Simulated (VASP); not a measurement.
Ca3PbN, 5 atoms in the cell. The structure is cubic, space group Pm-3m (No. 221). Conventional cell: a = 5.954 Å, b = 5.954 Å, c = 5.954 Å, α = 90.00°, β = 90.00°, γ = 90.00°. Ca (site symmetry 4/mmm) has 2 Pb at 2.98 Å within 3.9 Å. Within 3.9 Å of Pb (site symmetry m-3m) lie 6 Ca at 2.98 Å. N (site symmetry m-3m) has 12 Ca at 4.21 Å and 8 Pb at 5.16 Å within 5.5 Å. 

| Property | Result |
| --- | --- |
| Program | VASP 6.6.1 |
| Task | single point |
| Functional | revPBE |
| Potentials or basis | VASP PAW PBE potentials, release 64 (Ca_sv, Pb_d, N) |
| Cutoff | 600 eV |
| k mesh | 2 × 2 × 2 |
| Occupations | methfessel-paxton, width 0.01 eV |
| Spin | no spin polarisation |
| Dipole correction | no |
| Further INCAR settings | ALGO = Normal; EDIFF = 1e-06; NBANDS = 32 |

Potentials or basis: VASP PAW PBE potentials, release 64 (Ca_sv, Pb_d, N).

Command:

```bash
$ cat potpaw_PBE.64/Ca_sv/POTCAR potpaw_PBE.64/Pb_d/POTCAR potpaw_PBE.64/N/POTCAR > POTCAR
$ mpirun -np 1 vasp_std > vasp.out
```

Hardware: 1 thread of Intel(R) Xeon(R) Processor (Emerald Rapids), on a shared host.

Estimate the wall time of this run.

It took 81 s on 1 thread of Intel(R) Xeon(R) Processor (Emerald Rapids) (shared host), peak memory 0.33 GiB. Counts: scf iterations 18, k points 4.
